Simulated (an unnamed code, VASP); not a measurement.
# Two plane-wave programs on HC12

```
C H
1.0
     4.88927    0.00000    0.00000
    -2.44463    6.77393    0.00000
     0.00000    0.00000   22.76841
C H
24 2
Cartesian
  1.2223 2.0604 4.0000
  0.0000 5.4473 4.0000
  3.6669 2.0604 4.0000
  2.4446 5.4473 4.0000
  0.0000 2.2089 4.6899
  -1.2223 5.5958 4.6899
  2.4446 2.2089 4.6899
  1.2223 5.5958 4.6899
  0.0000 2.5015 6.0706
  -1.2223 5.8884 6.0706
  2.4446 2.5015 6.0706
  1.2223 5.8884 6.0706
  1.2223 2.6576 6.7406
  0.0000 6.0446 6.7406
  3.6669 2.6576 6.7406
  2.4446 6.0446 6.7406
  1.2223 3.0017 8.1764
  0.0000 6.3887 8.1764
  3.6669 3.0017 8.1764
  2.4446 6.3887 8.1764
  0.0000 3.1526 8.7684
  -1.2223 6.5396 8.7684
  2.4446 3.1526 8.7684
  1.2223 6.5396 8.7684
  -0.9686 5.8365 9.8584
  -1.4761 7.2427 9.8584
```

Alike in both runs: task single point; functional LDA; k mesh 6 × 4 × 1; occupations gaussian, width 0.05 eV; no spin polarisation.

|  | VASP | unnamed code |
| --- | --- | --- |
| version | VASP 6.6.1 | unnamed code |
| potentials or method | VASP PAW LDA potentials, release 64 (C, H), cutoff 520 eV | scalar-relativistic, plane waves, PAW |
| valence electrons in the cell | 98 | 98 |

The unnamed code gave:

```
gap on the k mesh at the Fermi level (eV) : none
rms of the force components (eV/Å)        : 1.576
```

Task: Estimate VASP's values.

Result: gap on the k mesh at the Fermi level (eV): none; rms of the force components (eV/Å): 1.571.

LDA's correlation is that of Perdew and Zunger in VASP and of Perdew and Wang (1992) in the unnamed code. Atom by atom the forces differ by 0.022 eV/Å (rms over components). A gap of «none» marks a metal or a gap that the smearing closes.

Time and hardware:

- unnamed code: 84 s of wall time on 2 threads of an Arm Neoverse N1, started by `dft run input.yaml --threads 2 --pin off --max-ram 6144MiB --backend cpu --events-out ev --progress --plain --runs-dir out`.

Each run was timed once on a shared host, so it is rough. A time includes anything else that the run computed. The unnamed code was a development build. These times show the scale of the cost.
